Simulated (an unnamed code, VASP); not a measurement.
## One calculation of Zn4SiN, two programs

File INCAR:

```
SYSTEM = Zn4SiN
ALGO     = Normal         ! electronic algorithm
EDIFF    = 1E-6           ! SCF threshold, eV
ENCUT    = 520            ! plane-wave cutoff, eV
GGA      = PE             ! functional
ISIF     = 2              ! what is computed and relaxed
ISMEAR   = 0              ! smearing method
LASPH    = .True.         ! aspherical terms in the spheres
LCHARG   = .False.        ! write CHGCAR
LREAL    = .False.        ! projectors in reciprocal space
LWAVE    = .False.        ! write WAVECAR
NBANDS   = 38             ! bands
NELM     = 60             ! most SCF steps
PREC     = Accurate       ! precision mode
SIGMA    = 0.1            ! smearing width, eV
```

File KPOINTS:

```
k-points
0
Gamma
  4 4 4
  0 0 0
```

The input POSCAR:

```
Zn4SiN
1.0
    4.0202562200      0.0000000000      0.0000000000
    0.0000000000      4.0202562200      0.0000000000
    0.0000000000      0.0000000000      5.6977205900
Zn Si N
4 1 1
Direct
    0.5000000000      0.0000000000      0.7565800000
    0.0000000000      0.5000000000      0.2434200000
    0.5000000000      0.0000000000      0.2434200000
    0.0000000000      0.5000000000      0.7565800000
    0.5000000000      0.5000000000      0.5000000000
    0.0000000000      0.0000000000      0.0000000000
```

Input for the unnamed code:

```yaml
crystal:
  lattice:
    - [4.02025622, 0.0, 0.0]
    - [0.0, 4.02025622, 0.0]
    - [0.0, 0.0, 5.69772059]
  atoms:
    - { symbol: Zn, position: [0.5, 0.0, 0.75658] }
    - { symbol: Zn, position: [0.0, 0.5, 0.24342] }
    - { symbol: Zn, position: [0.5, 0.0, 0.24342] }
    - { symbol: Zn, position: [0.0, 0.5, 0.75658] }
    - { symbol: Si, position: [0.5, 0.5, 0.5] }
    - { symbol: "N", position: [0.0, 0.0, 0.0] }
basis:
  ecutwfc: 420
kpoints:
  mp_grid: { grid: [4, 4, 4] }
hamiltonian:
  xc: pbe
scf:
  occupations: { method: gaussian, width: 0.1 }
  lower_state_search: "off"
output:
  forces: true
  stress: true
  eigenvalues: true
```

Change from the starting cell: species swapped into the Na4SeS type (P4/mmm, No. 123).

Alike in both runs: task single point; functional PBE; k mesh 4 × 4 × 4; occupations gaussian, width 0.1 eV; no spin polarisation.

|  | VASP | unnamed code |
| --- | --- | --- |
| version | VASP 6.6.1 | unnamed code |
| potentials or method | VASP PAW PBE potentials, release 64 (Zn, Si, N) | scalar-relativistic, plane waves, PAW |
| plane-wave cutoff (eV) | 520 | 420 |
| valence electrons in the cell | 57 | 57 |

|  | VASP | unnamed code | unnamed code less VASP |
| --- | --- | --- | --- |
| gap on the k mesh at the Fermi level (eV) | none | none | - |
| pressure (GPa) | -2.0 | -2.2 | -0.24 |
| traceless stress, the component that is largest in VASP (GPa) | -1.18 | -1.17 | +0.012 |
| rms of the force components (eV/Å) | 0.261 | 0.262 | +0.0012 |

Atom by atom the forces differ by 0.001 eV/Å (rms over components). A gap of «none» marks a metal or a gap that the smearing closes. The functional is the same, so the differences come from potentials, cutoffs and numerics.

The k mesh is coarse, so the values compare programs but aren't converged.

Cost of the runs:

- unnamed code: 2 s of wall time on 1 thread of an Intel Xeon 6975P-C (Granite Rapids), started by `dft run input.yaml --threads 1 --pin off --max-ram 2560MiB --backend cpu --events-out ev --progress --plain --runs-dir out`.

Each time is that of a single run on a host shared with other jobs, which can slow it. A time includes anything else that the run computed. The unnamed code was a development build. These times show the scale of the cost.
